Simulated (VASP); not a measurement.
A run of VASP 6.6.1:

File INCAR:

```
ALGO     = Fast           # electronic algorithm
EDIFF    = 1E-6           # SCF threshold, eV
ENCUT    = 520            # plane-wave cutoff, eV
GGA      = PE             # functional
ISIF     = 2              # what is computed and relaxed
ISMEAR   = 0              # smearing method
KPAR     = 4            
LASPH    = True           # aspherical terms in the spheres
LCHARG   = False          # write CHGCAR
LREAL    = False          # projectors in reciprocal space
LWAVE    = False          # write WAVECAR
NBANDS   = 36             # bands
NELM     = 60             # most SCF steps
PREC     = Accurate       # precision mode
SIGMA    = 0.15           # smearing width, eV
```

KPOINTS

```
k-points
0
Gamma
  17 17 5
```

Contents of POSCAR:

```
Ta2N
1.0
   -3.1011400595      0.0000000000      0.0000000000
   -1.5505700297     -2.6856660722      0.0000000000
   -1.0337133532     -0.8952220241      9.7637800776
Ta N
4 2
Direct
    0.6152162473      0.5637658279      0.3087025163
    0.5318829140      0.3970991612      0.8087025163
    0.3227004194      0.3120675054      0.0637974837
    0.2393670860      0.1454008388      0.5637974837
   -0.1560416667     -0.3120833333      0.9362500000
   -0.0727083333     -0.1454166667      0.4362500000
```

Potentials or basis: VASP PAW PBE potentials, release 64 (Ta_pv, N).

Run with:

```sh
$ cat potpaw_PBE.64/Ta_pv/POTCAR potpaw_PBE.64/N/POTCAR > POTCAR
$ mpirun -np 4 vasp_std > vasp.out
```

Hardware: 4 MPI ranks on Oxide Virtual Turin-like Processor, on a shared host.

Estimate the wall time of this run.

It took 16 min on 4 MPI ranks on Oxide Virtual Turin-like Processor (shared host), peak memory 1.4 GiB a rank. Counts: scf iterations 16, k points 723.
